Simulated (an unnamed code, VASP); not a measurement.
# One calculation of TiO2, two programs

```
Ti O
1.0
     2.62524   -2.62531   -0.01959
     2.62524    2.62531   -0.01959
    -2.58963    0.00000    4.77522
Ti O
2 4
Cartesian
  1.9778 1.9689 1.1742
  0.6830 -1.9689 3.5618
  -0.6332 -0.6563 3.0874
  3.2940 0.6563 1.6486
  1.9992 -0.6563 4.0362
  0.6616 0.6563 0.6998
```

Alike in both runs: task single point; functional PBE; k mesh 6 × 6 × 6; occupations gaussian, width 0.05 eV; no spin polarisation; Hubbard terms Ti d U = 4.0 eV.

|  | VASP | unnamed code |
| --- | --- | --- |
| version | VASP 6.6.1 | unnamed code |
| potentials or method | VASP PAW PBE potentials, release 64 (Ti_sv, O) | scalar-relativistic, plane waves, PAW |
| plane-wave cutoff (eV) | 520 | 520 |
| valence electrons in the cell | 48 | 48 |

|  | VASP | unnamed code | unnamed code less VASP |
| --- | --- | --- | --- |
| gap on the k mesh at the Fermi level (eV) | 2.98 | 2.98 | -0.007 |
| least direct gap on the mesh (eV) | 3.24 | 3.21 | -0.027 |
| rms of the force components (eV/Å) | 0.959 | 0.855 | -0.1047 |

The programs project onto different local orbitals, so the same U acts differently, and such runs can settle in different states. Atom by atom the forces differ by 0.105 eV/Å (rms over components).

Time and hardware:

|  | VASP | unnamed code |
| --- | --- | --- |
| wall time | not given | 8.3 s |
| run on | 1 core | 4 threads |
| processor | Intel Xeon 8259CL | Arm Neoverse N1 |
| launch command | `mpirun -np 1 vasp_std > vasp.out` | `dft run input.yaml --threads 4 --pin off --max-ram 8192MiB --backend cpu --events-out ev --progress --plain --runs-dir out` |

Each time is that of a single run on a host shared with other jobs, which can slow it. A time includes anything else that the run computed. The unnamed code was a development build.
